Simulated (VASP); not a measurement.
# AlAu2 (I4/mmm) in VASP: notebook

The runs below take AlAu2 through single point, with LDA.

All numbers are computed with VASP 6.6.1; they aren't measurements. Logs are shortened: lines on timing, memory, paths and dates and some standing lists are left out, and cuts for length are marked.

### Step 1. The cell of the first run

Symmetry: I4/mmm, No. 139, tetragonal system. The conventional cell has a = 3.305 Å, b = 3.305 Å, c = 8.657 Å, α = 90.00°, β = 90.00°, γ = 90.00°. Al (site symmetry 4/mmm) has 10 Au at 2.68 to 3.02 Å and 4 Al at 3.30 Å within 3.5 Å. Au (site symmetry 4mm) has 9 Au at 2.62 to 3.30 Å and 5 Al at 2.68 to 3.02 Å within 3.5 Å.

### Step 2. Single point, LDA

File INCAR:

```
SYSTEM = AlAu2
PREC     = Accurate       ! precision mode
ENCUT    = 520            ! plane-wave cutoff, eV
EDIFF    = 1E-7           ! SCF threshold, eV
ISMEAR   = 0              ! smearing method
SIGMA    = 0.15           ! smearing width, eV
LREAL    = .False.        ! projectors in reciprocal space
LASPH    = .True.         ! aspherical terms in the spheres
NELM     = 80             ! most SCF steps
ALGO     = Fast           ! electronic algorithm
ISIF     = 2              ! what is computed and relaxed
LWAVE    = .False.        ! write WAVECAR
LCHARG   = .False.        ! write CHGCAR
NBANDS   = 20             ! bands
```

File KPOINTS:

```
regular mesh
0
Gamma
  16 16 16
  0 0 0
```

File POSCAR:

```
AlAu2
1.0
   -1.6523234788      1.6523234788      4.3287266251
    1.6523234788     -1.6523234788      4.3287266251
    1.6523234788      1.6523234788     -4.3287266251
Al Au
1 2
Direct
    0.0000000000      0.0000000000      0.0000000000
    0.6512674388      0.6512674388      0.0000000000
    0.3487325612      0.3487325612      0.0000000000
```

Potentials or basis: VASP PAW LDA potentials, release 64 (Al, Au).

On the command line:

```
cat potpaw_LDA.64/Al/POTCAR potpaw_LDA.64/Au/POTCAR > POTCAR
mpirun -np 1 vasp_std > vasp.out
```

OUTCAR:

```text
SYSTEM = AlAu2
   PREC = Accurate
   ENCUT = 520
   EDIFF = 1E-7
   ISMEAR = 0
   LREAL = .False.
   LASPH = .True.
   NELM = 80
   ISIF = 2

 ion  position               nearest neighbor table
   1  0.000  0.000  0.000-   2 2.68   2 2.68   2 2.68   3 2.68   2 2.68   3 2.68   3 2.68   3 2.68
                             2 3.02   3 3.02
   2  0.651  0.651  0.000-   3 2.62   1 2.68   1 2.68   1 2.68   1 2.68   3 2.90   3 2.90   3 2.90
                             3 2.90   1 3.02
   3  0.349  0.349  0.000-   2 2.62   1 2.68   1 2.68   1 2.68   1 2.68   2 2.90   2 2.90   2 2.90
                             2 2.90   1 3.02

  LATTYP: Found a body centered tetragonal cell.
 ALAT       =     3.3046469576
 C/A-ratio  =     2.6197815867

  Lattice vectors:

 A1 = (  -1.6523234788,   1.6523234788,   4.3287266251)
 A2 = (   1.6523234788,  -1.6523234788,   4.3287266251)
 A3 = (   1.6523234788,   1.6523234788,  -4.3287266251)

Analysis of symmetry for initial positions (statically):
=====================================================================
 Subroutine PRICEL returns:
 Original cell was already a primitive cell.

 Routine SETGRP: Setting up the symmetry group for a
 body centered tetragonal supercell.

 Subroutine GETGRP returns: Found 16 space group operations
 (whereof 16 operations were pure point group operations)
 out of a pool of 16 trial point group operations.

The static configuration has the point symmetry D_4h.

Analysis of symmetry for dynamics (positions and initial velocities):
=====================================================================
 Subroutine PRICEL returns:
 Original cell was already a primitive cell.

 Routine SETGRP: Setting up the symmetry group for a
 body centered tetragonal supercell.

 Subroutine GETGRP returns: Found 16 space group operations
 (whereof 16 operations were pure point group operations)
 out of a pool of 16 trial point group operations.

The dynamic configuration has the point symmetry D_4h.

 Subroutine INISYM returns: Found 16 space group operations
 (whereof 16 operations are pure point group operations),
 and found     1 'primitive' translations

----------------------------------------------------------------------------------------

                                     Primitive cell

  volume of cell :      47.2727

  direct lattice vectors                    reciprocal lattice vectors
    -1.652323479  1.652323479  4.328726625     0.000000000  0.302604185  0.115507410
     1.652323479 -1.652323479  4.328726625     0.302604185  0.000000000  0.115507410
     1.652323479  1.652323479 -4.328726625     0.302604185  0.302604185  0.000000000

  length of vectors
     4.919168624  4.919168624  4.919168624     0.323900069  0.323900069  0.427946943

  position of ions in fractional coordinates (direct lattice)
     0.000000000  0.000000000  0.000000000
     0.651267439  0.651267439  0.000000000
     0.348732561  0.348732561  0.000000000

  ion indices of the primitive-cell ions
   primitive index   ion index
                 1           1
                 2           2
                 3           3

----------------------------------------------------------------------------------------

 KPOINTS: regular mesh

Automatic generation of k-mesh.
 Grid dimensions read from file:
 generate k-points for:   16   16   16

 Generating k-lattice:

  Cartesian coordinates                     Fractional coordinates (reciprocal lattice)
     0.000000000  0.018912762  0.007219213     0.062500000  0.000000000  0.000000000
     0.018912762  0.000000000  0.007219213     0.000000000  0.062500000  0.000000000
     0.018912762  0.018912762  0.000000000     0.000000000  0.000000000  0.062500000

  Length of vectors
     0.020243754  0.020243754  0.026746684

  Shift w.r.t. Gamma in fractional coordinates (k-lattice)
     0.000000000  0.000000000  0.000000000

 Subroutine IBZKPT returns following result:
 ===========================================

 Found    349 irreducible k-points:

 Following reciprocal coordinates:
            Coordinates               Weight
  0.000000  0.000000  0.000000      1.000000
  0.062500  0.000000  0.000000      8.000000
  0.125000  0.000000  0.000000      8.000000
  0.187500  0.000000  0.000000      8.000000
  0.250000  0.000000  0.000000      8.000000
  0.312500  0.000000  0.000000      8.000000
[... 16 lines left out ...]
 -0.125000  0.062500  0.000000     16.000000
 -0.062500  0.062500  0.000000      4.000000
 [... further k-points ...]
   k-points           NKPTS =    349   k-points in BZ     NKDIM =    349   number of bands    NBANDS=     20
   number of dos      NEDOS =    301   number of ions     NIONS =      3
   total plane-waves  NPLWV =  64000
   dimension x,y,z NGX =    40 NGY =   40 NGZ =   40
   dimension x,y,z NGXF=    80 NGYF=   80 NGZF=   80
   ions per type =               1   2
   NGX,Y,Z   is equivalent  to a cutoff of  13.52, 13.52, 13.52 a.u.
   NGXF,Y,Z  is equivalent  to a cutoff of  27.04, 27.04, 27.04 a.u.
 SYSTEM =  AlAu2
   PREC   = accura    normal or accurate (medium, high low for compatibility)
   ISTART =      0    job   : 0-new  1-cont  2-samecut
   ICHARG =      2    charge: 1-file 2-atom 10-const
   ISPIN  =      1    spin polarized calculation?
   LNONCOLLINEAR =      F non collinear calculations
   LSORBIT =      F    spin-orbit coupling
   LASPH  =      T    aspherical Exc in radial PAW
   ENCUT  =  520.0 eV  38.22 Ry    6.18 a.u.   9.15  9.15  9.15*2*pi/ulx,y,z
   NELM   =     80;   NELMIN=  2; NELMDL= -5     # of ELM steps
   EDIFF  = 0.1E-06   stopping-criterion for ELM
   LREAL  =      F    real-space projection
   EDIFFG = 0.1E-05   stopping-criterion for IOM
   NSW    =      0    number of steps for IOM
   IBRION =     -1    ionic relax: 0-MD 1-quasi-New 2-CG
   NFREE  =      0    steps in history (QN), initial steepest desc. (CG)
   ISIF   =      2    stress and relaxation
   ISYM   =      2    0-nonsym 1-usesym 2-fastsym
   POTIM  = 0.5000    time-step for ionic-motion
   TEBEG  =    0.0;   TEEND  =   0.0 temperature during run
   PSTRESS=    0.0 pullay stress
   NELECT =      25.0000    total number of electrons
   NUPDOWN=      -1.0000    fix difference up-down
   EMIN   =  10.00;   EMAX   =-10.00  energy-range for DOS
   EFERMI =   0.00;   METHOD = LEGACY
   ISMEAR =     0;   SIGMA  =   0.15  broadening in eV -4-tet -1-fermi 0-gaus
   EFERMI_NEDOS =   21; number of points for ismear=-14 and -15
   IALGO  =     68    algorithm
   IMIX   =      4    mixing-type and parameters
     AMIX     =   0.40;   BMIX     =  1.00
     AMIX_MAG =   1.60;   BMIX_MAG =  1.00
  volume/ion in A,a.u.               =      15.76       106.34
  Fermi-wavevector in a.u.,A,eV,Ry     =   1.323888  2.501786 23.846668  1.752681
  Thomas-Fermi vector in A             =   2.453463
   LORBIT       =      0    0 simple, 1 ext, 2 COOP (PROOUT), +10 PAW based schemes
   GGA     = CA    functional components
   LHFCALC =     F    Hartree Fock is set to
   AEXX    =    0.0000 exact exchange contribution
   IVDW    =     0    specifies the selected vdW correction
   LEPSILON=     F    determine dielectric tensor
   LRPA    =     F    only Hartree local field effects (RPA)
 non-spin polarized calculation
 RMM-DIIS sequential band-by-band and
 Gauss-broadening in eV      SIGMA  =   0.15
  energy-cutoff  :      520.00
  volume of cell :       47.27
 maximum number of plane-waves:      1292
 NGX is ok and might be reduce to    40

 number of electron      25.0000001 magnetization

 Free energy of the ion-electron system (eV)
  ---------------------------------------------------
  ext. energy  EPLUGINS =         0.00000000
  ---------------------------------------------------
  free energy    TOTEN  =       -14.12884313 eV

  energy without entropy =      -14.12201707  energy(sigma->0) =      -14.12543010

 E-fermi :  10.1950     XC(G=0): -12.4719

 val. band max:       10.1927099578   @ k =  -0.1875  -0.3750   0.1250
 cond. band min:      10.1962336701   @ k =   0.3125   0.1250   0.1250
 fundamental gap:      0.0035237123
 Fermi energy:        10.1949535313

 k-point     1 :       0.0000    0.0000    0.0000
  band No.  band energies     occupation
      1      -1.1802      2.00000
      2       3.1865      2.00000
      3       3.6953      2.00000
      4       4.3448      2.00000
      5       4.6721      2.00000
      6       4.9437      2.00000
[... 12 lines left out ...]
     19      17.6408      0.00000
     20      19.2105      0.00000

 k-point     2 :       0.0625    0.0000    0.0000
  band No.  band energies     occupation
      1      -1.1084      2.00000
      2       3.2133      2.00000
      3       3.7101      2.00000
      4       4.3257      2.00000
      5       4.5469      2.00000
      6       4.7283      2.00000
[... 12 lines left out ...]
     19      18.3995      0.00000
     20      19.9170      0.00000

 k-point     3 :       0.1250    0.0000    0.0000
  band No.  band energies     occupation
      1      -0.8953      2.00000
      2       3.2689      2.00000
      3       3.7607      2.00000
      4       4.1108      2.00000
      5       4.4869      2.00000
      6       4.5145      2.00000
[... 12 lines left out ...]
     19      19.7137      0.00000
     20      20.9952      0.00000

 k-point     4 :       0.1875    0.0000    0.0000
  band No.  band energies     occupation
      1      -0.5488      2.00000
      2       3.2790      2.00000
      3       3.7237      2.00000
      4       3.9228      2.00000
      5       4.3312      2.00000
      6       4.5809      2.00000
[... 429 lines left out ...]
 k-point    23 :      -0.1250    0.0625    0.0000
  band No.  band energies     occupation
      1      -0.8629      2.00000
      2       3.3677      2.00000
      3       3.8010      2.00000
      4       4.1118      2.00000
      5       4.3836      2.00000
      6       4.4790      2.00000
[... 12 lines left out ...]
     19      19.7403      0.00000
     20      21.5699      0.00000

 k-point    24 :      -0.0625    0.0625    0.0000
  band No.  band energies     occupation
      1      -1.0561      2.00000
      2       3.2726      2.00000
      3       3.7375      2.00000
      4       4.3163      2.00000
      5       4.4723      2.00000
      6       4.5973      2.00000
[... 12 lines left out ...]
     19      18.5438      0.00000
     20      20.5164      0.00000

 [... further k-points ...]

------------------------ aborting loop because EDIFF is reached ----------------------------------------

  FORCE on cell =-STRESS in cart. coord.  units (eV):
  Direction    XX          YY          ZZ          XY          YZ          ZX
  --------------------------------------------------------------------------------------
  -------------------------------------------------------------------------------------
  Total       -0.1494993     -0.1494993      1.6261649      0.0000000      0.0000000      0.0000000
  in kB       -5.0668652     -5.0668652     55.1143718      0.0000000      0.0000000      0.0000000
  external PRESSURE =      14.9935471 kB  Pullay stress =       0.0000000 kB

 VOLUME and BASIS-vectors are now :
 -----------------------------------------------------------------------------
  energy-cutoff  :      520.00
  volume of cell :       47.27
      direct lattice vectors                 reciprocal lattice vectors
    -1.652323479  1.652323479  4.328726625     0.000000000  0.302604185  0.115507410
     1.652323479 -1.652323479  4.328726625     0.302604185  0.000000000  0.115507410
     1.652323479  1.652323479 -4.328726625     0.302604185  0.302604185  0.000000000

 POSITION                                       TOTAL-FORCE (eV/Angst)
 -----------------------------------------------------------------------------------
      0.00000      0.00000      0.00000         0.000000      0.000000     -0.000000
      0.00000      0.00000      5.63832         0.000000      0.000000      1.084109
      0.00000      0.00000      3.01914        -0.000000     -0.000000     -1.084109
 -----------------------------------------------------------------------------------
    total drift:                                0.000000     -0.000000      0.000000

  FREE ENERGIE OF THE ION-ELECTRON SYSTEM (eV)
  ---------------------------------------------------
  free  energy   TOTEN  =       -14.1288431272 eV

  energy  without entropy=      -14.1220170725  energy(sigma->0) =      -14.12543010
```

Run time: 27 min. Hardware: 1 thread of Intel Xeon 8259CL, shared host; peak memory 0.4 GiB.

What came out:

| Quantity | Value |
| --- | --- |
| Free energy | -14.1288 eV |
| Pressure | 1.5 GPa |
| Largest force | 1.084 eV/Å |
| Band gap on the k mesh | zero (an odd number of electrons rules out a gap without spin polarisation) |

Forces on the atoms (eV/Å):
```
Al   0.000  0.000  0.000
Au   0.000  0.000  1.084
Au   0.000  0.000 -1.084
```

Caveat: the stress differs along the axes, from -1 to 6 GPa; spin-orbit coupling is left out, which moves the levels of the heavy elements; forces of over 1 eV/Å act on the atoms, so gaps and moduli don't describe the material at rest.

### Step 3. Single point, LDA

File INCAR:

```
  PREC = Accurate
  ENCUT = 520
  EDIFF = 1E-6
  ISMEAR = 0
  SIGMA = 0.15
  LREAL = False
  LASPH = True
  NELM = 100
  ALGO = Fast
  ISIF = 2
  LWAVE = False
  LCHARG = False
  GGA = CA
  NBANDS = 20
```

File KPOINTS:

```
Automatic mesh
0
Gamma
  16 16 16
```

File POSCAR:

```
AlAu2
1.0
   -1.6523234788      1.6523234788      4.3287266251
    1.6523234788     -1.6523234788      4.3287266251
    1.6523234788      1.6523234788     -4.3287266251
Al Au
1 2
Direct
    0.0000000000      0.0000000000      0.0000000000
    0.6397166978      0.6397166978      0.0000000000
    0.3602833022      0.3602833022      0.0000000000
```

Potentials or basis: VASP PAW LDA potentials, release 64 (Al, Au).

On the command line:

```
cat potpaw_LDA.64/Al/POTCAR potpaw_LDA.64/Au/POTCAR > POTCAR
mpirun -np 1 vasp_std > vasp.out
```

It took 17 min on 1 thread of Intel Xeon 8259CL, shared host; peak memory 0.4 GiB.

Results (log left out):

```
Free energy            : -13.6060 eV
Pressure               : 9.2 GPa
Largest force          : 4.507 eV/Å
Band gap on the k mesh : zero (an odd number of electrons rules out a gap without spin polarisation)
```

Forces in eV/Å, atoms in the order of the input:
```
Al   0.000  0.000  0.000
Au   0.000  0.000  4.507
Au   0.000  0.000 -4.507
```

Stress tensor (GPa, compression positive):
```
 0.87  0.00  0.00
 0.00  0.87  0.00
 0.00  0.00 25.78
```

Levels at points of the mesh, in eV from the Fermi level:
```tsv
k point	band 8	band 9	band 10	band 11	band 12	band 13	band 14	band 15	band 16	band 17
(0.00, 0.00, 0.00)	-5.27	-4.62	-4.62	-4.05	-1.60	2.02	5.33	5.33	7.08	7.08
(0.50, 0.00, 0.00)	-4.80	-4.43	-3.60	-3.46	-3.32	-1.93	1.74	7.04	7.57	7.89
(0.50, 0.50, 0.00)	-3.71	-3.42	-3.16	-3.06	-1.75	1.14	1.22	1.65	2.01	5.09
(0.50, 0.50, 0.50)	-4.84	-4.54	-3.29	-3.29	-2.88	2.64	2.64	7.35	7.46	7.49
```

Caveat: the stress differs along the axes, from 1 to 26 GPa; spin-orbit coupling is left out, which moves the levels of the heavy elements; forces of over 1 eV/Å act on the atoms, so gaps and moduli don't describe the material at rest.
